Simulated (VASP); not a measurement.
# GeSO in VASP: settings compared

The runs below take GeSO through single point, with r2SCAN, PBE.

Everything below comes from runs of VASP 6.6.1. Logs are shortened: lines on timing, memory, paths and dates and some standing lists are left out, and cuts for length are marked.

### 1 The cell of the first run

The cell holds a slab with vacuum, 3 atoms: a = 3.158 Å, b = 3.158 Å, c = 28.653 Å, α = 90.00°, β = 90.00°, γ = 120.00°.

### 2 Single point, r2SCAN

POSCAR reads:

```
GeSO
1.0
    3.1581423967      0.0000000000      0.0000000000
   -1.5790711983      2.7350315443      0.0000000000
    0.0000000000      0.0000000000     28.6526853976
Ge O S
1 1 1
Direct
    0.0000000000      0.0000000000      0.3200239022
    0.3333333333      0.6666666667      0.3516690180
    0.6666666667      0.3333333333      0.2706271320
```

INCAR.step1 reads:

```
PREC = Accurate ; ENCUT = 580
ISMEAR = 0 ; SIGMA = 0.01
LREAL = False ; LASPH = True
NELM = 120 ; LDIPOL = True
IDIPOL = 3 ; DIPOL = 0.5 0.5 0.314
NBANDS = 20 ; GGA = PE
ALGO = Normal ; EDIFF = 1E-5
LWAVE = True ; LCHARG = False
GGA_COMPAT = False ; NELMDL = -8
```

INCAR.step2 reads:

```
PREC = Accurate ; ENCUT = 580
EDIFF = 1E-6 ; ISMEAR = 0
SIGMA = 0.01 ; LREAL = False
LASPH = True ; NELM = 120
ALGO = Normal ; ISIF = 2
LWAVE = False ; LCHARG = False
LDIPOL = True ; IDIPOL = 3
DIPOL = 0.5 0.5 0.314 ; METAGGA = R2SCAN
LMIXTAU = True ; NBANDS = 20
ISTART = 1 ; GGA_COMPAT = False
```

KPOINTS reads:

```
Automatic mesh
0
Gamma
  9 9 1
```

Potentials or basis: VASP PAW PBE potentials, release 64 (Ge_d, O, S).

The run is started by

```bash
cat potpaw_PBE.64/Ge_d/POTCAR potpaw_PBE.64/O/POTCAR potpaw_PBE.64/S/POTCAR > POTCAR
cp INCAR.step1 INCAR
mpirun -np 1 vasp_std > vasp.out
cp INCAR.step2 INCAR
mpirun -np 1 vasp_std > vasp.out
```

OUTCAR:

```text
PREC = Accurate
   ENCUT = 580
   EDIFF = 1E-6
   ISMEAR = 0
   LREAL = False
   LASPH = True
   NELM = 120
   ISIF = 2
   METAGGA = R2SCAN
   ISTART = 1

 ion  position               nearest neighbor table
   1  0.000  0.000  0.320-   2 2.04   2 2.04   2 2.04   3 2.31   3 2.31   3 2.31
   2  0.333  0.667  0.352-   1 2.04   1 2.04   1 2.04
   3  0.667  0.333  0.271-   1 2.31   1 2.31   1 2.31

  LATTYP: Found a hexagonal cell.
 ALAT       =     3.1581423967
 C/A-ratio  =     9.0726388486

  Lattice vectors:

 A1 = (   3.1581423967,   0.0000000000,   0.0000000000)
 A2 = (  -1.5790711983,   2.7350315443,   0.0000000000)
 A3 = (   0.0000000000,   0.0000000000,  28.6526853976)

Analysis of symmetry for initial positions (statically):
=====================================================================
 Subroutine PRICEL returns:
 Original cell was already a primitive cell.

 Routine SETGRP: Setting up the symmetry group for a
 hexagonal supercell.

 Subroutine GETGRP returns: Found  6 space group operations
 (whereof  6 operations were pure point group operations)
 out of a pool of 24 trial point group operations.

The static configuration has the point symmetry C_3v.

Analysis of symmetry for dynamics (positions and initial velocities):
=====================================================================
 Subroutine PRICEL returns:
 Original cell was already a primitive cell.

 Routine SETGRP: Setting up the symmetry group for a
 hexagonal supercell.

 Subroutine GETGRP returns: Found  6 space group operations
 (whereof  6 operations were pure point group operations)
 out of a pool of 24 trial point group operations.

The dynamic configuration has the point symmetry C_3v.

 Subroutine INISYM returns: Found  6 space group operations
 (whereof  6 operations are pure point group operations),
 and found     1 'primitive' translations

----------------------------------------------------------------------------------------

                                     Primitive cell

  volume of cell :     247.4910

  direct lattice vectors                    reciprocal lattice vectors
     3.158142397  0.000000000  0.000000000     0.316641834  0.182813248  0.000000000
    -1.579071198  2.735031544  0.000000000     0.000000000  0.365626496  0.000000000
     0.000000000  0.000000000 28.652685398     0.000000000  0.000000000  0.034900743

  length of vectors
     3.158142397  3.158142397 28.652685398     0.365626496  0.365626496  0.034900743

  position of ions in fractional coordinates (direct lattice)
     0.000000000  0.000000000  0.320023902
     0.333333333  0.666666667  0.351669018
     0.666666667  0.333333333  0.270627132

  ion indices of the primitive-cell ions
   primitive index   ion index
                 1           1
                 2           2
                 3           3

----------------------------------------------------------------------------------------

 KPOINTS: Automatic mesh

Automatic generation of k-mesh.
 Grid dimensions read from file:
 generate k-points for:    9    9    1

 Generating k-lattice:

  Cartesian coordinates                     Fractional coordinates (reciprocal lattice)
     0.035182426  0.020312583  0.000000000     0.111111111  0.000000000  0.000000000
     0.000000000  0.040625166  0.000000000     0.000000000  0.111111111  0.000000000
     0.000000000  0.000000000  0.034900743     0.000000000  0.000000000  1.000000000

  Length of vectors
     0.040625166  0.040625166  0.034900743

  Shift w.r.t. Gamma in fractional coordinates (k-lattice)
     0.000000000  0.000000000  0.000000000

 Subroutine IBZKPT returns following result:
 ===========================================

 Found     12 irreducible k-points:

 Following reciprocal coordinates:
            Coordinates               Weight
  0.000000  0.000000  0.000000      1.000000
  0.111111 -0.000000  0.000000      6.000000
  0.222222  0.000000  0.000000      6.000000
  0.333333 -0.000000  0.000000      6.000000
  0.444444  0.000000  0.000000      6.000000
  0.111111  0.111111  0.000000      6.000000
  0.222222  0.111111  0.000000     12.000000
  0.333333  0.111111  0.000000     12.000000
  0.444444  0.111111  0.000000      6.000000
  0.222222  0.222222  0.000000      6.000000
  0.333333  0.222222  0.000000     12.000000
  0.333333  0.333333  0.000000      2.000000
   k-points           NKPTS =     12   k-points in BZ     NKDIM =     12   number of bands    NBANDS=     20
   number of dos      NEDOS =    301   number of ions     NIONS =      3
   total plane-waves  NPLWV = 188160
   dimension x,y,z NGX =    28 NGY =   28 NGZ =  240
   dimension x,y,z NGXF=    56 NGYF=   56 NGZF=  480
   ions per type =               1   1   1
   NGX,Y,Z   is equivalent  to a cutoff of  14.74, 14.74, 13.93 a.u.
   NGXF,Y,Z  is equivalent  to a cutoff of  29.48, 29.48, 27.85 a.u.
 SYSTEM =  unknown system
   PREC   = accura    normal or accurate (medium, high low for compatibility)
   ISTART =      1    job   : 0-new  1-cont  2-samecut
   ICHARG =      0    charge: 1-file 2-atom 10-const
   ISPIN  =      1    spin polarized calculation?
   LNONCOLLINEAR =      F non collinear calculations
   LSORBIT =      F    spin-orbit coupling
   LASPH  =      T    aspherical Exc in radial PAW
   ENCUT  =  580.0 eV  42.63 Ry    6.53 a.u.   6.20  6.20 56.26*2*pi/ulx,y,z
   NELM   =    120;   NELMIN=  2; NELMDL=  0     # of ELM steps
   EDIFF  = 0.1E-05   stopping-criterion for ELM
   LREAL  =      F    real-space projection
   EDIFFG = 0.1E-04   stopping-criterion for IOM
   NSW    =      0    number of steps for IOM
   IBRION =     -1    ionic relax: 0-MD 1-quasi-New 2-CG
   NFREE  =      0    steps in history (QN), initial steepest desc. (CG)
   ISIF   =      2    stress and relaxation
   ISYM   =      2    0-nonsym 1-usesym 2-fastsym
   POTIM  = 0.5000    time-step for ionic-motion
   TEBEG  =    0.0;   TEEND  =   0.0 temperature during run
   PSTRESS=    0.0 pullay stress
   NELECT =      26.0000    total number of electrons
   NUPDOWN=      -1.0000    fix difference up-down
   EMIN   =  10.00;   EMAX   =-10.00  energy-range for DOS
   EFERMI =   0.00;   METHOD = LEGACY
   ISMEAR =     0;   SIGMA  =   0.01  broadening in eV -4-tet -1-fermi 0-gaus
   EFERMI_NEDOS =   21; number of points for ismear=-14 and -15
   IALGO  =     38    algorithm
   IMIX   =      4    mixing-type and parameters
     AMIX     =   0.40;   BMIX     =  1.00
     AMIX_MAG =   1.60;   BMIX_MAG =  1.00
  volume/ion in A,a.u.               =      82.50       556.72
  Fermi-wavevector in a.u.,A,eV,Ry     =   0.772466  1.459749  8.118651  0.596704
  Thomas-Fermi vector in A             =   1.874104
   LORBIT       =      0    0 simple, 1 ext, 2 COOP (PROOUT), +10 PAW based schemes
   METAGGA = R2SCAN    functional components
   LHFCALC =     F    Hartree Fock is set to
   AEXX    =    0.0000 exact exchange contribution
   IVDW    =     0    specifies the selected vdW correction
   LEPSILON=     F    determine dielectric tensor
   LRPA    =     F    only Hartree local field effects (RPA)
 non-spin polarized calculation
 Gauss-broadening in eV      SIGMA  =   0.01
  energy-cutoff  :      580.00
  volume of cell :      247.49
 maximum number of plane-waves:      7878
 NGX is ok and might be reduce to    28
   NGX = 13   NGY = 13   NGZ =113

 number of electron      26.0000007 magnetization

 dipolmoment           0.000000      0.000000      0.035885 electrons x Angstroem

 Free energy of the ion-electron system (eV)
  ---------------------------------------------------
  ext. energy  EPLUGINS =         0.00000000
  ---------------------------------------------------
  free energy    TOTEN  =       -29.78896591 eV

  energy without entropy =      -29.78896591  energy(sigma->0) =      -29.78896591

 E-fermi :  -4.2023     XC(G=0):  -2.2179

 val. band max:       -4.2714253799   @ k =   0.0000   0.0000   0.0000
 cond. band min:      -3.2385838051   @ k =   0.0000   0.0000   0.0000
 fundamental gap:      1.0328415748
 Fermi energy:        -4.2022539596

 k-point     1 :       0.0000    0.0000    0.0000
  band No.  band energies     occupation
      1     -30.2428      2.00000
      2     -30.2428      2.00000
      3     -30.2293      2.00000
      4     -30.1727      2.00000
      5     -30.1727      2.00000
      6     -25.0080      2.00000
[... 12 lines left out ...]
     19       2.4662      0.00000
     20       2.4662      0.00000

 k-point     2 :       0.1111   -0.0000    0.0000
  band No.  band energies     occupation
      1     -30.2608      2.00000
      2     -30.2379      2.00000
      3     -30.2186      2.00000
      4     -30.1758      2.00000
      5     -30.1709      2.00000
      6     -24.8907      2.00000
[... 12 lines left out ...]
     19       2.8668      0.00000
     20       2.8781      0.00000

 k-point     3 :       0.2222    0.0000    0.0000
  band No.  band energies     occupation
      1     -30.2982      2.00000
      2     -30.2286      2.00000
      3     -30.2032      2.00000
      4     -30.1800      2.00000
      5     -30.1633      2.00000
      6     -24.5728      2.00000
[... 12 lines left out ...]
     19       3.4990      0.00000
     20       3.6548      0.00000

 k-point     4 :       0.3333   -0.0000    0.0000
  band No.  band energies     occupation
      1     -30.3391      2.00000
      2     -30.2232      2.00000
      3     -30.2013      2.00000
      4     -30.1709      2.00000
      5     -30.1493      2.00000
      6     -24.1668      2.00000
[... 153 lines left out ...]
 k-point    11 :       0.3333    0.2222    0.0000
  band No.  band energies     occupation
      1     -30.3414      2.00000
      2     -30.2500      2.00000
      3     -30.1871      2.00000
      4     -30.1677      2.00000
      5     -30.1502      2.00000
      6     -23.7393      2.00000
[... 12 lines left out ...]
     19       6.4102      0.00000
     20       6.6538      0.00000

 k-point    12 :       0.3333    0.3333    0.0000
  band No.  band energies     occupation
      1     -30.3323      2.00000
      2     -30.2629      2.00000
      3     -30.1730      2.00000
      4     -30.1679      2.00000
      5     -30.1630      2.00000
      6     -23.6562      2.00000
[... 12 lines left out ...]
     19       7.5055      0.00000
     20       7.6670      0.00000

------------------------ aborting loop because EDIFF is reached ----------------------------------------

 vacuum level on the upper side and lower side of the slab       (xc-potential included)         0.360        -0.380

  FORCE on cell =-STRESS in cart. coord.  units (eV):
  Direction    XX          YY          ZZ          XY          YZ          ZX
  --------------------------------------------------------------------------------------
  -------------------------------------------------------------------------------------
  Total        0.0609093      0.0609093     -0.0238699      0.0000000      0.0000000      0.0000000
  in kB        0.3943075      0.3943075     -0.1545261      0.0000000      0.0000000      0.0000000
  external PRESSURE =       0.2113630 kB  Pullay stress =       0.0000000 kB

 VOLUME and BASIS-vectors are now :
 -----------------------------------------------------------------------------
  energy-cutoff  :      580.00
  volume of cell :      247.49
      direct lattice vectors                 reciprocal lattice vectors
     3.158142397  0.000000000  0.000000000     0.316641834  0.182813248  0.000000000
    -1.579071198  2.735031544  0.000000000     0.000000000  0.365626496  0.000000000
     0.000000000  0.000000000 28.652685398     0.000000000  0.000000000  0.034900743

 POSITION                                       TOTAL-FORCE (eV/Angst)
 -----------------------------------------------------------------------------------
      0.00000      0.00000      9.16954         0.000000      0.000000     -0.037206
     -0.00000      1.82335     10.07626        -0.000000     -0.000000      0.032411
      1.57907      0.91168      7.75419         0.000000      0.000000      0.004796
 -----------------------------------------------------------------------------------
    total drift:                               -0.000000      0.000000      0.012596

  FREE ENERGIE OF THE ION-ELECTRON SYSTEM (eV)
  ---------------------------------------------------
  free  energy   TOTEN  =       -29.7889659150 eV

  energy  without entropy=      -29.7889659150  energy(sigma->0) =      -29.78896591

 vacuum level on the upper side and lower side of the slab         2.389         1.637
```

Run time: 9.3 min. Hardware: 1 thread of Intel Xeon 8259CL, shared host; peak memory 0.52 GiB.

What came out:

* Free energy: -29.7890 eV
* Largest force: 0.037 eV/Å
* Band gap on the k mesh: 1.03 eV

Forces in eV/Å, atoms in the order of the input:
```
Ge   0.000  0.000 -0.037
O    0.000  0.000  0.032
S    0.000  0.000  0.005
```

Levels at points of the mesh, in eV from the valence-band top:
| k point | band 9 | band 10 | band 11 | band 12 | band 13 | band 14 | band 15 | band 16 | band 17 | band 18 |
| --- | --- | --- | --- | --- | --- | --- | --- | --- | --- | --- |
| (0.00, 0.00, 0.00) | -3.57 | -3.57 | -2.30 | 0.00 | 0.00 | 1.03 | 5.77 | 5.95 | 6.31 | 6.72 |

Caveat: the PAW data sets were made with another functional, which shifts forces and pressure a little.

### 3 Single point, PBE, non-collinear spin, zero start, spin-orbit coupling

INCAR reads:

```
SYSTEM = GeSO
PREC = Accurate
ENCUT = 520
EDIFF = 1E-6
ISMEAR = 0
SIGMA = 0.01
LREAL = .False.
LASPH = .True.
NELM = 200
ALGO = Normal
ISIF = 2
LWAVE = .False.
LCHARG = .True.
MAGMOM = 0 0 0 0 0 0 0 0 0
LORBIT = 11
LSORBIT = .True.
GGA_COMPAT = .False.
LORBMOM = .True.
LDIPOL = .True.
IDIPOL = 3
DIPOL = 0.5 0.5 0.314
GGA = PE
LVHAR = .True.
LVACPOTAV = .True.
NBANDS = 39
NELMDL = -8
```

KPOINTS reads:

```
regular mesh
0
Gamma
  9 9 1
  0 0 0
```

POSCAR is that of step 2.

Potentials or basis: VASP PAW PBE potentials, release 64 (Ge_d, O, S).

The run is started by

```bash
cat potpaw_PBE.64/Ge_d/POTCAR potpaw_PBE.64/O/POTCAR potpaw_PBE.64/S/POTCAR > POTCAR
mpirun -np 1 vasp_ncl > vasp.out
```

Run time: 14 min. Hardware: 1 thread of Intel Xeon 8259CL, shared host; peak memory 1 GiB.

Results (log left out):

```
Free energy                                           : -15.3435 eV
Largest force                                         : 0.458 eV/Å
Net moment                                            : 0.00 μB per cell
Valence electrons inside the program's atomic spheres : Ge 12.30; O 4.95; S 3.78
```

Forces in eV/Å, atoms in the order of the input:
```
Ge   0.000  0.000 -0.019
O    0.000  0.000  0.458
S    0.000  0.000 -0.439
```

Moments on the atoms (μB; x, y, z):
```
Ge  0.00 0.00 0.00
O   0.00 0.00 0.00
S   0.00 0.00 0.00
```
